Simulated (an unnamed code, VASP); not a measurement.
## KMo2: VASP beside the unnamed code

```
K Mo
1.0
     3.21897    0.00000    0.00000
    -1.60948    2.78771    0.00000
     0.00000    0.00000    7.99359
K Mo
1 2
Direct
  0.00000 0.00000 0.00000
  0.33333 0.66667 0.40024
  0.66667 0.33333 0.59976
```

Alike in both runs: functional PBE; k mesh 18 × 18 × 6; occupations gaussian, width 0.1 eV; no spin polarisation.

The unnamed code relaxed the structure, and its values are those at the end. VASP's run is a single point on that final structure, the one shown.

|  | VASP | unnamed code |
| --- | --- | --- |
| version | VASP 6.6.1 | unnamed code |
| potentials or method | VASP PAW PBE potentials, release 64 (K_sv, Mo_sv) | scalar-relativistic, plane waves, PAW |
| plane-wave cutoff (eV) | 520 | 420 |
| valence electrons in the cell | 37 | 37 |

VASP gave:

```
gap on the k mesh at the Fermi level (eV) : none
pressure (GPa)                            : 0.3
rms of the force components (eV/Å)        : 0.046
```

Q: Which values does the unnamed code return?

A: gap on the k mesh at the Fermi level (eV): none; pressure (GPa): 0.0; rms of the force components (eV/Å): 0.000.

A gap of «none» marks a metal or a gap that the smearing closes.

Cost of the runs:

|  | VASP | unnamed code |
| --- | --- | --- |
| wall time | not given | 31 s |
| run on | 1 core | 1 thread |
| processor | Intel Xeon Platinum 8488C (Sapphire Rapids) | Intel Xeon 6975P-C (Granite Rapids) |
| launch command | `mpirun -np 1 vasp_std > vasp.out` | `dft run input.yaml --threads 1 --pin off --max-ram 2048MiB --backend cpu --events-out ev --progress --plain --runs-dir out` |

Each time is that of a single run on a shared host, so it is rough. The unnamed code's time covers its whole relaxation, of 4 steps. The unnamed code was a development build.
